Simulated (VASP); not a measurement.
# BeZn9Cd2S12 in VASP: further runs, part 2 of 2

VASP 6.6.1.

## 4. Relaxation of cell and atoms, PBE

INCAR reads:

```
  PREC = Accurate
  ENCUT = 600
  EDIFF = 1E-7
  ISMEAR = 0
  SIGMA = 0.1
  LREAL = Auto
  LASPH = T
  NELM = 80
  ALGO = Normal
  ISIF = 3
  LWAVE = F
  LCHARG = F
  GGA = PE
  IBRION = 2
  NSW = 45
  EDIFFG = -0.04
  ISYM = 0
  LUSENCCL = F
```

KPOINTS reads:

```
regular mesh
0
Gamma
  3 3 2
```

POSCAR reads:

```
BeZn9Cd2S12
1.0
   -5.4776385141     -5.4414051772      0.0119956000
   -0.0119331826      5.4413427598      5.4770947705
   -5.4878150352      5.4635772983     -5.4873961264
Be S Zn Cd
1 12 9 2
Direct
    0.3324751299      0.6650914942      0.6674520753
    0.3439365401      0.1709808354      0.9131525261
    0.8265509791      0.1709543863      0.9134527933
    0.6653129995      0.3320403828      0.5895895298
    0.1766494888      0.3547052827      0.5924829438
    0.4878653485      0.5097224522      0.2390218776
    0.0194981769      0.5086530593      0.2393687641
    0.3322941743      0.6652409682      0.8925397163
    0.8265359884      0.6535682269      0.9131832063
    0.6429005492      0.8208979465      0.5925102158
    0.1772266620      0.8201583147      0.5923574707
    0.4888785793      0.9779475491      0.2393562143
    0.9991245318      0.9984570859      0.2827328765
    0.4954640587      0.9910000480      0.9902133534
    0.8324104459      0.1651949716      0.6664270392
    0.3312882997      0.1646536660      0.6661058873
    0.1698897077      0.3408010158      0.3430553886
    0.4953426521      0.5021902723      0.9898946335
    0.0064842024      0.5020312039      0.9902201240
    0.8326861429      0.6660323617      0.6661229088
    0.6567828934      0.8276533181      0.3431107852
    0.1706390716      0.8268970457      0.3428727141
    0.9992184854      0.9983105387      0.0173510315
    0.6651326263      0.3323397725      0.3235381996
```

Potentials or basis: VASP PAW PBE potentials, release 64 (Be, S, Zn, Cd).

Run with:

```
> cat potpaw_PBE.64/Be/POTCAR potpaw_PBE.64/S/POTCAR potpaw_PBE.64/Zn/POTCAR potpaw_PBE.64/Cd/POTCAR > POTCAR
> mpirun -np 1 vasp_std > vasp.out
```

OUTCAR:

```text
PREC = Accurate
   ENCUT = 600
   EDIFF = 1E-7
   ISMEAR = 0
   LREAL = Auto
   LASPH = T
   NELM = 80
   ISIF = 3
   GGA = PE
   IBRION = 2
   NSW = 45
   EDIFFG = -0.04
   ISYM = 0

 ion  position               nearest neighbor table
   1  0.332  0.665  0.667-   8 2.14  11 2.19   5 2.20  10 2.20
   2  0.344  0.171  0.913-  14 2.34  18 2.34  16 2.35  23 2.51
   3  0.827  0.171  0.913-  19 2.34  14 2.34  15 2.35  23 2.51
   4  0.665  0.332  0.590-  15 2.35  20 2.35  16 2.35  24 2.53
   5  0.177  0.355  0.592-   1 2.20  17 2.37  16 2.41  15 2.42
   6  0.488  0.510  0.239-  21 2.35  17 2.35  18 2.37  24 2.50
[... 16 lines left out ...]
  23  0.999  0.998  0.017-   3 2.51   2 2.51   9 2.51  13 2.52
  24  0.665  0.332  0.324-   6 2.50   7 2.51  12 2.51   4 2.53

IMPORTANT INFORMATION: All symmetrisations will be switched off!
NOSYMM: (Re-)initialisation of all symmetry stuff for point group C_1.

----------------------------------------------------------------------------------------

                                     Primitive cell

  volume of cell :     491.7391

  direct lattice vectors                    reciprocal lattice vectors
    -5.477638514 -5.441405177  0.011995600    -0.121575315 -0.061257619  0.060592875
    -0.011933183  5.441342760  5.477094770    -0.060588243  0.061259727  0.121586689
    -5.487815035  5.463577298 -5.487396126    -0.060740269  0.061010815 -0.060744901

  length of vectors
     7.720981666  7.720551830  9.490959225     0.149011911  0.149020174  0.105364334

  position of ions in fractional coordinates (direct lattice)
     0.332475130  0.665091494  0.667452075
     0.343936540  0.170980835  0.913152526
     0.826550979  0.170954386  0.913452793
     0.665313000  0.332040383  0.589589530
     0.176649489  0.354705283  0.592482944
[... 200 lines left out ...]
 -----------------------------------------------------------------------------------
    total drift:                                0.000581     -0.005476      0.014083

  FREE ENERGIE OF THE ION-ELECTRON SYSTEM (eV)
  ---------------------------------------------------
  free  energy   TOTEN  =       -83.3418912819 eV

  energy  without entropy=      -83.3418912819  energy(sigma->0) =      -83.34189128

--------------------------------------- Ionic step        2  -------------------------------------------

 number of electron     206.0000010 magnetization

 Free energy of the ion-electron system (eV)
  ---------------------------------------------------
  ext. energy  EPLUGINS =         0.00000000
  ---------------------------------------------------
  free energy    TOTEN  =       -83.34522402 eV

  energy without entropy =      -83.34522402  energy(sigma->0) =      -83.34522402

 E-fermi :   2.3761     XC(G=0):  -9.4505

 val. band max:        1.9108079638   @ k =   0.0000   0.0000   0.0000
 cond. band min:       3.8047913403   @ k =   0.0000   0.0000   0.0000
 fundamental gap:      1.8939833765
 Fermi energy:         2.3761395869

 k-point     1 :       0.0000    0.0000    0.0000
  band No.  band energies     occupation
      1     -11.0056      2.00000
      2     -10.4451      2.00000
      3     -10.3538      2.00000
      4     -10.1463      2.00000
      5     -10.1169      2.00000
      6     -10.1134      2.00000
[... 1169 lines left out ...]
    114       6.7678      0.00000
    115       6.7815      0.00000
 [bands above 115 left out]

------------------------ aborting loop because EDIFF is reached ----------------------------------------

  FORCE on cell =-STRESS in cart. coord.  units (eV):
  Direction    XX          YY          ZZ          XY          YZ          ZX
  --------------------------------------------------------------------------------------
  -------------------------------------------------------------------------------------
  Total       -0.4056305      0.1964524     -0.4059868      0.0511379      0.0508645      0.0445739
  in kB       -1.3155574      0.6371424     -1.3167131      0.1658527      0.1649658      0.1445639
  external PRESSURE =      -0.6650427 kB  Pullay stress =       0.0000000 kB

 VOLUME and BASIS-vectors are now :
 -----------------------------------------------------------------------------
  energy-cutoff  :      600.00
  volume of cell :      494.01
      direct lattice vectors                 reciprocal lattice vectors
    -5.487772926 -5.459935108  0.003965538    -0.121437465 -0.061051683  0.060657219
    -0.004039066  5.460009083  5.487430101    -0.060651800  0.061049243  0.121445848
    -5.492125935  5.468194216 -5.491636375    -0.060693035  0.060958397 -0.060698458

 POSITION                                       TOTAL-FORCE (eV/Angst)
 -----------------------------------------------------------------------------------
     -5.49317      5.46632     -0.01473         0.003003      0.007212      0.000955
     -6.90348      4.04894     -4.07402        -0.010691     -0.008548     -0.000548
     -9.55220      1.41603     -4.07375        -0.000253     -0.002501     -0.000079
     -6.89075      1.40510     -1.41326        -0.011305     -0.000496     -0.009739
     -4.22465      4.21109     -1.30704        -0.001950     -0.014061     -0.008170
     -3.99152      1.42639      1.48686        -0.010877     -0.010595     -0.012025
[... 16 lines left out ...]
     -5.58323      0.08959      5.38631         0.009456      0.002778      0.009279
     -5.42896     -0.04822      0.04894         0.002793      0.001967      0.002926
 -----------------------------------------------------------------------------------
    total drift:                                0.005154     -0.004365      0.015422

  FREE ENERGIE OF THE ION-ELECTRON SYSTEM (eV)
  ---------------------------------------------------
  free  energy   TOTEN  =       -83.3452240171 eV

  energy  without entropy=      -83.3452240171  energy(sigma->0) =      -83.34522402

 reached required accuracy - stopping structural energy minimisation
```

OSZICAR:

```text
N       E                     dE             d eps       ncg     rms          rms(c)
DAV:   1     0.215264166373E+04    0.21526E+04   -0.98018E+04  2460   0.210E+03
DAV:   2     0.310929707697E+03   -0.18417E+04   -0.17755E+04  2460   0.530E+02
DAV:   3    -0.564829029807E+02   -0.36741E+03   -0.35145E+03  2633   0.200E+02
[... 24 lines left out ...]
DAV:   6    -0.833452158887E+02    0.19644E-04   -0.22753E-04  2840   0.171E-01    0.269E-02
DAV:   7    -0.833452212352E+02   -0.53465E-05   -0.87431E-05  2728   0.897E-02    0.149E-02
DAV:   8    -0.833452237872E+02   -0.25520E-05   -0.15039E-05  2752   0.291E-02    0.737E-03
DAV:   9    -0.833452242168E+02   -0.42961E-06   -0.22218E-06  2752   0.175E-02    0.303E-03
DAV:  10    -0.833452240095E+02    0.20729E-06   -0.54933E-07  2296   0.852E-03    0.168E-03
DAV:  11    -0.833452240171E+02   -0.75815E-08   -0.16427E-07  1496   0.286E-03
   2 F= -.83345224E+02 E0= -.83345224E+02  d E =-.333274E-02
```

CONTCAR:

```text
BeZn9Cd2S12
    1.000000000000000
    -5.4877729257345429   -5.4599351083688754    0.0039655384644907
    -0.0040390661098415    5.4600090829235564    5.4874301006793322
    -5.4921259353571257    5.4681942164841288   -5.4916363752087216
  Be              S               Zn              Cd
     1    12     9     2
Direct
     0.3324550630984808    0.6650963257109548    0.6675087229139410
     0.3440276959309928    0.1711203463911479    0.9130963497780143
     0.8264417900151011    0.1710660177982186    0.9133415734286560
     0.6652877089092243    0.3320822359614953    0.5896558297866364
     0.1766549155030658    0.3545822618888319    0.5924436401613158
     0.4878253946057738    0.5097460770428587    0.2389582513624152
[... 16 lines left out ...]
     0.9992621629697791    0.9982477558791534    0.0173834876060936
     0.6651915934272585    0.3322762783694849    0.3235902698606851

 -0.00000000E+00  0.00000000E+00  0.00000000E+00
 -0.00000000E+00  0.00000000E+00  0.00000000E+00
 -0.00000000E+00  0.00000000E+00  0.00000000E+00
 -0.00000000E+00  0.00000000E+00  0.00000000E+00
 -0.00000000E+00  0.00000000E+00  0.00000000E+00
 -0.00000000E+00  0.00000000E+00  0.00000000E+00
[... 16 lines left out ...]
 -0.00000000E+00  0.00000000E+00  0.00000000E+00
 -0.00000000E+00  0.00000000E+00  0.00000000E+00
```

Wall time 2.3 min (1 × NVIDIA H100 80GB with 1 thread of AMD EPYC 7R13 (Zen 3), shared host); peak memory 1.8 GiB.

What came out:

```
Free energy                           : -83.3452 eV
Relaxed volume                        : 20.58 Å³/atom
Relaxed cell                          : a = 7.741 Å, b = 7.741 Å, c = 9.499 Å, α = 90.20°, β = 89.80°, γ = 119.78°
Space group after relaxing (to 0.1 Å) : P3m1 (No. 156)
Energy gained by relaxing             : 0.1 meV/atom
Ionic steps                           : 2
Pressure after relaxing               : -0.1 GPa
Largest force after relaxing          : 0.024 eV/Å
Band gap on the k mesh                : 1.89 eV
```

Forces in eV/Å, atoms in the order of the input:
```
Be   0.003  0.007  0.001
S   -0.011 -0.009 -0.001
S    0.000 -0.003  0.000
S   -0.011  0.000 -0.010
S   -0.002 -0.014 -0.008
S   -0.011 -0.011 -0.012
S   -0.008 -0.008  0.007
S    0.004 -0.008  0.004
S    0.001 -0.008 -0.010
S   -0.006 -0.013 -0.003
S    0.009  0.017  0.010
S    0.007 -0.007 -0.008
S   -0.015  0.011 -0.015
Zn   0.005  0.008  0.007
Zn   0.005  0.004  0.005
Zn  -0.004  0.000  0.003
Zn   0.001  0.005  0.009
Zn   0.002  0.006  0.000
Zn   0.006  0.006  0.006
Zn   0.002  0.000 -0.004
Zn   0.010  0.003  0.002
Zn   0.004  0.009  0.003
Cd   0.009  0.003  0.009
Cd   0.003  0.002  0.003
```

Stress tensor (GPa, compression positive):
```
-0.13  0.02  0.01
 0.02  0.06  0.02
 0.01  0.02 -0.13
```

Step by step:
```tsv
step	energy change (eV)	largest force (eV/Å)	pressure (GPa)	volume (Å³)
1	0.0000	0.0441	0.25	491.74
2	-0.0033	0.0241	-0.07	494.01
```

Final structure:
```yaml
crystal:
  lattice:
    - [-5.48777, -5.45994, 0.00397]
    - [-0.00404, 5.46001, 5.48743]
    - [-5.49213, 5.46819, -5.49164]
  atoms:
    - { symbol: Be, position: [0.33246, 0.66510, 0.66751] }
    - { symbol: S, position: [0.34403, 0.17112, 0.91310] }
    - { symbol: S, position: [0.82644, 0.17107, 0.91334] }
    - { symbol: S, position: [0.66529, 0.33208, 0.58966] }
    - { symbol: S, position: [0.17665, 0.35458, 0.59244] }
    - { symbol: S, position: [0.48783, 0.50975, 0.23896] }
    - { symbol: S, position: [0.01960, 0.50883, 0.23921] }
    - { symbol: S, position: [0.33224, 0.66528, 0.89240] }
    - { symbol: S, position: [0.82639, 0.65347, 0.91311] }
    - { symbol: S, position: [0.64299, 0.82089, 0.59247] }
    - { symbol: S, position: [0.17707, 0.82032, 0.59235] }
    - { symbol: S, position: [0.48871, 0.97787, 0.23921] }
    - { symbol: S, position: [0.99907, 0.99851, 0.28293] }
    - { symbol: Zn, position: [0.49550, 0.99097, 0.99029] }
    - { symbol: Zn, position: [0.83245, 0.16516, 0.66645] }
    - { symbol: Zn, position: [0.33133, 0.16462, 0.66611] }
    - { symbol: Zn, position: [0.16996, 0.34078, 0.34311] }
    - { symbol: Zn, position: [0.49538, 0.50215, 0.98999] }
    - { symbol: Zn, position: [0.00654, 0.50200, 0.99029] }
    - { symbol: Zn, position: [0.83274, 0.66600, 0.66613] }
    - { symbol: Zn, position: [0.65681, 0.82759, 0.34316] }
    - { symbol: Zn, position: [0.17067, 0.82687, 0.34292] }
    - { symbol: Cd, position: [0.99926, 0.99825, 0.01738] }
    - { symbol: Cd, position: [0.66519, 0.33228, 0.32359] }
```

## 5. The runs side by side

```tsv
task	cell	k mesh	cutoff (eV)	smearing	gap on the mesh (eV)	pressure (GPa)	largest force (eV/Å)
single point	a = 7.739, b = 7.739, c = 9.484 Å, angles 90.0, 89.9, 120.0°, 24 atoms, atomic positions A	3 × 3 × 2	520	gaussian 0.1 eV	1.92	0.2	0.03
single point	a = 7.739, b = 7.739, c = 9.484 Å, angles 90.0, 89.9, 120.0°, 24 atoms, atomic positions A	4 × 4 × 3	520	gaussian 0.02 eV	1.92	0.2	0.03
relaxation of cell and atoms	relaxed from a = 7.721, b = 7.721, c = 9.491 Å, angles 90.2, 89.8, 119.6°, 24 atoms, atomic positions B	3 × 3 × 2	600	gaussian 0.1 eV	1.89	-0.1	0.02
```

Alike in all rows: level PBE; potentials or basis VASP PAW PBE potentials, release 64 (Be, S, Zn, Cd); no spin polarisation.

Absolute energies hang on the potentials; compare differences alone.
